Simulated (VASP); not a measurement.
# SiGe3 (R3m) in VASP: further runs

SiGe3 is run at these levels: PBE, r2SCAN; tasks: single point.

Program: VASP 6.6.1. These are calculated values, not measurements. Logs are shortened: lines on timing, memory, paths and dates and some standing lists are left out, and cuts for length are marked.

**1. The cell of the first run**

The structure is trigonal, space group R3m (No. 160). Conventional cell: a = 3.968 Å, b = 3.968 Å, c = 19.402 Å, α = 90.00°, β = 90.00°, γ = 120.00°. Si (site symmetry 3m) has 4 Ge at 2.40 to 2.42 Å within 3.2 Å. Within 3.2 Å of Ge (site symmetry 3m) lie 4 Ge at 2.44 to 2.46 Å. Within 3.2 Å of Ge (site symmetry 3m) lie 3 Si at 2.42 Å and 1 Ge at 2.46 Å. Within 3.2 Å of Ge (site symmetry 3m) lie 1 Si at 2.40 Å and 3 Ge at 2.44 Å.

**2. Single point, PBE**

Contents of INCAR:

```
SYSTEM = SiGe3
ALGO = Normal
EDIFF = 1E-6
ENCUT = 500
GGA = PE
GGA_COMPAT = .False.
ISIF = 2
ISMEAR = 0
LASPH = .True.
LCHARG = .False.
LREAL = .False.
LWAVE = .False.
NBANDS = 31
NELM = 120
PREC = Accurate
SIGMA = 0.01
```

Contents of KPOINTS:

```
k-points
0
Gamma
  4 4 4
  0 0 0
```

Contents of POSCAR:

```
SiGe3
1.0
    1.9838896615      1.1453992301      6.4671925880
   -1.9838896615      1.1453992301      6.4671925880
    0.0000000000     -2.2907984602      6.4671925880
Si Ge
1 3
Direct
    1.0000856423      0.0000856423      0.0000856423
    0.5000462097      0.5000462097      0.5000462097
    0.3734068851      0.3734068851      0.3734068851
    0.8764612631      0.8764612631      0.8764612631
```

Potentials or basis: VASP PAW PBE potentials, release 64 (Si, Ge_d).

On the command line:

```console
$ cat potpaw_PBE.64/Si/POTCAR potpaw_PBE.64/Ge_d/POTCAR > POTCAR
$ mpirun -np 1 vasp_std > vasp.out
```

OUTCAR:

```text
SYSTEM = SiGe3
   EDIFF = 1E-6
   ENCUT = 500
   GGA = PE
   ISIF = 2
   ISMEAR = 0
   LASPH = .True.
   LREAL = .False.
   NELM = 120
   PREC = Accurate

 ion  position               nearest neighbor table
   1  0.000  0.000  0.000-   4 2.40   3 2.42   3 2.42   3 2.42
   2  0.500  0.500  0.500-   4 2.44   4 2.44   4 2.44   3 2.46
   3  0.373  0.373  0.373-   1 2.42   1 2.42   1 2.42   2 2.46
   4  0.876  0.876  0.876-   1 2.40   2 2.44   2 2.44   2 2.44

  LATTYP: Found a trigonal (rhomboedric) cell.
 ALAT       =     6.8609283305
 COS(alpha) =     0.8327757493

  Lattice vectors:

 A1 = (   1.9838896615,   1.1453992301,   6.4671925880)
 A2 = (  -1.9838896615,   1.1453992301,   6.4671925880)
 A3 = (   0.0000000000,  -2.2907984602,   6.4671925880)

Analysis of symmetry for initial positions (statically):
=====================================================================
 Subroutine PRICEL returns:
 Original cell was already a primitive cell.

 Routine SETGRP: Setting up the symmetry group for a
 trigonal (rhombohedral) supercell.

 Subroutine GETGRP returns: Found  6 space group operations
 (whereof  6 operations were pure point group operations)
 out of a pool of 12 trial point group operations.

The static configuration has the point symmetry C_3v.

Analysis of symmetry for dynamics (positions and initial velocities):
=====================================================================
 Subroutine PRICEL returns:
 Original cell was already a primitive cell.

 Routine SETGRP: Setting up the symmetry group for a
 trigonal (rhombohedral) supercell.

 Subroutine GETGRP returns: Found  6 space group operations
 (whereof  6 operations were pure point group operations)
 out of a pool of 12 trial point group operations.

The dynamic configuration has the point symmetry C_3v.

 Subroutine INISYM returns: Found  6 space group operations
 (whereof  6 operations are pure point group operations),
 and found     1 'primitive' translations

----------------------------------------------------------------------------------------

                                     Primitive cell

[... 74 lines left out ...]
   ISTART =      0    job   : 0-new  1-cont  2-samecut
   ICHARG =      2    charge: 1-file 2-atom 10-const
   ISPIN  =      1    spin polarized calculation?
   LNONCOLLINEAR =      F non collinear calculations
   LSORBIT =      F    spin-orbit coupling
   LASPH  =      T    aspherical Exc in radial PAW
   ENCUT  =  500.0 eV  36.75 Ry    6.06 a.u.  12.51 12.51 12.51*2*pi/ulx,y,z
   NELM   =    120;   NELMIN=  2; NELMDL= -5     # of ELM steps
   EDIFF  = 0.1E-05   stopping-criterion for ELM
   LREAL  =      F    real-space projection
   EDIFFG = 0.1E-04   stopping-criterion for IOM
   NSW    =      0    number of steps for IOM
   IBRION =     -1    ionic relax: 0-MD 1-quasi-New 2-CG
   NFREE  =      0    steps in history (QN), initial steepest desc. (CG)
   ISIF   =      2    stress and relaxation
   ISYM   =      2    0-nonsym 1-usesym 2-fastsym
   POTIM  = 0.5000    time-step for ionic-motion
   TEBEG  =    0.0;   TEEND  =   0.0 temperature during run
   PSTRESS=    0.0 pullay stress
   NELECT =      46.0000    total number of electrons
   NUPDOWN=      -1.0000    fix difference up-down
   EMIN   =  10.00;   EMAX   =-10.00  energy-range for DOS
   EFERMI =   0.00;   METHOD = LEGACY
   ISMEAR =     0;   SIGMA  =   0.01  broadening in eV -4-tet -1-fermi 0-gaus
   EFERMI_NEDOS =   21; number of points for ismear=-14 and -15
   IALGO  =     38    algorithm
   IMIX   =      4    mixing-type and parameters
     AMIX     =   0.40;   BMIX     =  1.00
     AMIX_MAG =   1.60;   BMIX_MAG =  1.00
  volume/ion in A,a.u.               =      22.04       148.76
  Fermi-wavevector in a.u.,A,eV,Ry     =   1.317893  2.490457 23.631185  1.736843
  Thomas-Fermi vector in A             =   2.447902
   LORBIT       =      0    0 simple, 1 ext, 2 COOP (PROOUT), +10 PAW based schemes
   GGA     = PE    functional components
   LHFCALC =     F    Hartree Fock is set to
   AEXX    =    0.0000 exact exchange contribution
   IVDW    =     0    specifies the selected vdW correction
   LEPSILON=     F    determine dielectric tensor
   LRPA    =     F    only Hartree local field effects (RPA)
 non-spin polarized calculation
 Gauss-broadening in eV      SIGMA  =   0.01
  energy-cutoff  :      500.00
  volume of cell :       88.17
 maximum number of plane-waves:      2253
   NGX = 25   NGY = 25   NGZ = 25

 number of electron      46.0000021 magnetization

 Free energy of the ion-electron system (eV)
  ---------------------------------------------------
  ext. energy  EPLUGINS =         0.00000000
  ---------------------------------------------------
  free energy    TOTEN  =       -18.64489024 eV

  energy without entropy =      -18.64489024  energy(sigma->0) =      -18.64489024

 E-fermi :   5.2903     XC(G=0):  -9.7825

 val. band max:        5.1935600740   @ k =   0.0000   0.0000   0.0000
 cond. band min:       5.5774828585   @ k =   0.0000   0.0000   0.0000
 fundamental gap:      0.3839227844
 Fermi energy:         5.2902677466

 k-point     1 :       0.0000    0.0000    0.0000
  band No.  band energies     occupation
      1     -19.4845      2.00000
      2     -19.4845      2.00000
      3     -19.4824      2.00000
      4     -19.4175      2.00000
      5     -19.4175      2.00000
      6     -19.3485      2.00000
[... 431 lines left out ...]
     30      10.7907      0.00000
     31      11.3192      0.00000

------------------------ aborting loop because EDIFF is reached ----------------------------------------

  FORCE on cell =-STRESS in cart. coord.  units (eV):
  Direction    XX          YY          ZZ          XY          YZ          ZX
  --------------------------------------------------------------------------------------
  -------------------------------------------------------------------------------------
  Total        1.6767454      1.6767454      0.9449915      0.0000000     -0.0000000      0.0000000
  in kB       30.4674612     30.4674612     17.1710580      0.0000000     -0.0000000      0.0000000
  external PRESSURE =      26.0353268 kB  Pullay stress =       0.0000000 kB

 VOLUME and BASIS-vectors are now :
 -----------------------------------------------------------------------------
  energy-cutoff  :      500.00
  volume of cell :       88.17
      direct lattice vectors                 reciprocal lattice vectors
     1.983889661  1.145399230  6.467192588     0.252030145  0.145509672  0.051542200
    -1.983889661  1.145399230  6.467192588    -0.252030145  0.145509672  0.051542200
     0.000000000 -2.290798460  6.467192588     0.000000000 -0.291019345  0.051542200

 POSITION                                       TOTAL-FORCE (eV/Angst)
 -----------------------------------------------------------------------------------
      0.00000      0.00000      0.00166         0.000000      0.000000      0.000085
      0.00000      0.00000      9.70169         0.000000      0.000000      0.008583
      0.00000      0.00000      7.24468         0.000000      0.000000     -0.076086
      0.00000      0.00000     17.00473         0.000000      0.000000      0.067418
 -----------------------------------------------------------------------------------
    total drift:                                0.000000     -0.000000      0.000271

  FREE ENERGIE OF THE ION-ELECTRON SYSTEM (eV)
  ---------------------------------------------------
  free  energy   TOTEN  =       -18.6448902427 eV

  energy  without entropy=      -18.6448902427  energy(sigma->0) =      -18.64489024
```

OSZICAR:

```text
N       E                     dE             d eps       ncg     rms          rms(c)
DAV:   1     0.386730728899E+03    0.38673E+03   -0.22298E+04   961   0.361E+03
DAV:   2     0.488704684439E+02   -0.33786E+03   -0.32264E+03   806   0.773E+02
DAV:   3    -0.153757825008E+02   -0.64246E+02   -0.63368E+02   946   0.188E+02
DAV:   4    -0.187927364755E+02   -0.34170E+01   -0.34130E+01   939   0.496E+01
DAV:   5    -0.188693335144E+02   -0.76597E-01   -0.76592E-01   925   0.845E+00    0.518E+00
DAV:   6    -0.187150609860E+02    0.15427E+00   -0.77285E-02  1110   0.441E+00    0.310E+00
DAV:   7    -0.186403359458E+02    0.74725E-01   -0.15221E-01   855   0.299E+00    0.229E-01
DAV:   8    -0.186433360327E+02   -0.30001E-02   -0.14604E-02  1051   0.217E+00    0.143E-01
DAV:   9    -0.186446651586E+02   -0.13291E-02   -0.20219E-03   883   0.125E+00    0.555E-02
DAV:  10    -0.186448360859E+02   -0.17093E-03   -0.29023E-04  1036   0.482E-01    0.299E-02
DAV:  11    -0.186448846323E+02   -0.48546E-04   -0.99621E-05   929   0.137E-01    0.821E-03
DAV:  12    -0.186448896023E+02   -0.49700E-05   -0.17255E-05   954   0.510E-02    0.286E-03
DAV:  13    -0.186448902427E+02   -0.64035E-06   -0.98160E-07   572   0.555E-02
   1 F= -.18644890E+02 E0= -.18644890E+02  d E =-.426021E-44
```

Wall time 78 s (1 thread of Intel Xeon 8481C, shared host); peak memory 0.34 GiB.

What came out:

| Quantity | Value |
| --- | --- |
| Free energy | -18.6449 eV |
| Pressure | 2.6 GPa |
| Largest force | 0.076 eV/Å |
| Band gap on the k mesh | 0.38 eV |

Forces in eV/Å, atoms in the order of the input:
```
Si   0.000  0.000  0.000
Ge   0.000  0.000  0.009
Ge   0.000  0.000 -0.076
Ge   0.000  0.000  0.067
```

Stress tensor (GPa, compression positive):
```
3.05 0.00 0.00
0.00 3.05 0.00
0.00 0.00 1.72
```

Levels at points of the mesh, in eV from the valence-band top:
| k point | band 20 | band 21 | band 22 | band 23 | band 24 | band 25 | band 26 | band 27 |
| --- | --- | --- | --- | --- | --- | --- | --- | --- |
| (0.00, 0.00, 0.00) | -1.41 | -0.03 | 0.00 | 0.00 | 0.38 | 0.88 | 2.48 | 2.48 |
| (0.50, 0.00, 0.00) | -3.72 | -3.65 | -2.50 | -2.26 | 1.24 | 1.63 | 4.25 | 4.43 |
| (0.50, 0.50, 0.00) | -3.06 | -3.03 | -1.37 | -1.37 | 0.39 | 0.69 | 0.90 | 3.61 |
| (0.50, 0.50, 0.50) | -1.06 | -1.06 | -0.71 | -0.71 | 0.93 | 1.02 | 3.33 | 3.33 |

Caveat: the k points lie up to 0.46 Å⁻¹ apart.

**3. Single point, PBE**

Contents of INCAR:

```
ALGO     = Normal         # electronic algorithm
EDIFF    = 1E-6           # SCF threshold, eV
ENCUT    = 500            # plane-wave cutoff, eV
GGA      = PE             # functional
GGA_COMPAT= F            
ISIF     = 2              # what is computed and relaxed
ISMEAR   = 0              # smearing method
LASPH    = T              # aspherical terms in the spheres
LCHARG   = F              # write CHGCAR
LREAL    = F              # projectors in reciprocal space
LWAVE    = F              # write WAVECAR
NBANDS   = 31             # bands
NELM     = 120            # most SCF steps
PREC     = Accurate       # precision mode
SIGMA    = 0.01           # smearing width, eV
```

Contents of KPOINTS:

```
k-points
0
Gamma
  4 4 4
```

POSCAR is that of step 2.

Potentials or basis: VASP PAW PBE potentials, release 64 (Si, Ge_d).

On the command line:

```console
$ cat potpaw_PBE.64/Si/POTCAR potpaw_PBE.64/Ge_d/POTCAR > POTCAR
$ mpirun -np 1 vasp_std > vasp.out
```

Wall time 77 s (1 thread of Intel Xeon 8481C, shared host); peak memory 0.34 GiB.

It converged, with:

| Quantity | Value |
| --- | --- |
| Free energy | -18.6449 eV |
| Pressure | 2.6 GPa |
| Largest force | 0.076 eV/Å |
| Band gap on the k mesh | 0.38 eV |

Forces on the atoms (eV/Å):
```
Si   0.000  0.000  0.000
Ge   0.000  0.000  0.009
Ge   0.000  0.000 -0.076
Ge   0.000  0.000  0.067
```

Stress tensor (GPa, compression positive):
```
3.05 0.00 0.00
0.00 3.05 0.00
0.00 0.00 1.72
```

Levels at points of the mesh, in eV from the valence-band top:
| k point | band 19 | band 20 | band 21 | band 22 | band 23 | band 24 | band 25 | band 26 | band 27 | band 28 |
| --- | --- | --- | --- | --- | --- | --- | --- | --- | --- | --- |
| (0.00, 0.00, 0.00) | -1.41 | -1.41 | -0.03 | 0.00 | 0.00 | 0.38 | 0.88 | 2.48 | 2.48 | 2.55 |
| (0.50, 0.00, 0.00) | -6.92 | -3.72 | -3.65 | -2.50 | -2.26 | 1.24 | 1.63 | 4.25 | 4.43 | 5.40 |
| (0.50, 0.50, 0.00) | -7.38 | -3.06 | -3.03 | -1.37 | -1.37 | 0.39 | 0.69 | 0.90 | 3.61 | 3.65 |
| (0.50, 0.50, 0.50) | -4.27 | -1.06 | -1.06 | -0.71 | -0.71 | 0.93 | 1.02 | 3.33 | 3.33 | 3.80 |

Caveat: the k points lie up to 0.46 Å⁻¹ apart. A k mesh can miss the band edges.

**4. Single point, r2SCAN**

POSCAR is that of step 3.

Contents of INCAR.step1:

```
PREC = Accurate
ENCUT = 550
ISMEAR = 0
SIGMA = 0.01
LREAL = F
LASPH = T
NELM = 120
NBANDS = 31
GGA = PE
ALGO = Normal
EDIFF = 1E-5
LWAVE = T
LCHARG = F
GGA_COMPAT = F
```

Contents of INCAR.step2:

```
PREC = Accurate
ENCUT = 550
EDIFF = 1E-6
ISMEAR = 0
SIGMA = 0.01
LREAL = F
LASPH = T
NELM = 120
ALGO = Normal
ISIF = 2
LWAVE = F
LCHARG = F
METAGGA = R2SCAN
LMIXTAU = T
NBANDS = 31
ISTART = 1
GGA_COMPAT = F
```

Contents of KPOINTS:

```
regular mesh
0
Gamma
  4 4 4
```

On the command line:

```console
$ cat potpaw_PBE.64/Si/POTCAR potpaw_PBE.64/Ge_d/POTCAR > POTCAR
$ cp INCAR.step1 INCAR
$ mpirun -np 1 vasp_std > vasp.out
$ cp INCAR.step2 INCAR
$ mpirun -np 1 vasp_std > vasp.out
```

Wall time 12 min (1 thread of Intel Xeon 8481C, shared host); peak memory 0.42 GiB.

The run converged. Its results:

```yaml
Free_energy: -50.1244 eV
Pressure: 0.2 GPa
Largest_force: 0.023 eV/Å
Band_gap_on_the_k_mesh: 0.64 eV (least direct gap 0.67 eV)
```

Forces in eV/Å, atoms in the order of the input:
```
Si   0.000  0.000 -0.004
Ge   0.000  0.000  0.008
Ge   0.000  0.000 -0.023
Ge   0.000  0.000  0.019
```

Stress tensor (GPa, compression positive):
```
 0.54  0.00  0.00
 0.00  0.54  0.00
 0.00  0.00 -0.63
```

Levels at points of the mesh, in eV from the valence-band top:
```tsv
k point	band 20	band 21	band 22	band 23	band 24	band 25	band 26	band 27
(0.00, 0.00, 0.00)	-1.49	-0.02	0.00	0.00	0.67	1.30	2.65	2.65
(0.50, 0.00, 0.00)	-3.86	-3.78	-2.62	-2.38	1.48	1.87	4.60	4.80
(0.50, 0.50, 0.00)	-3.21	-3.18	-1.44	-1.44	0.64	0.91	1.15	3.86
(0.50, 0.50, 0.50)	-1.11	-1.11	-0.76	-0.76	1.23	1.30	3.57	3.57
```

Caveat: the k points lie up to 0.46 Å⁻¹ apart; the PAW data sets were made with another functional, which shifts forces and pressure a little.
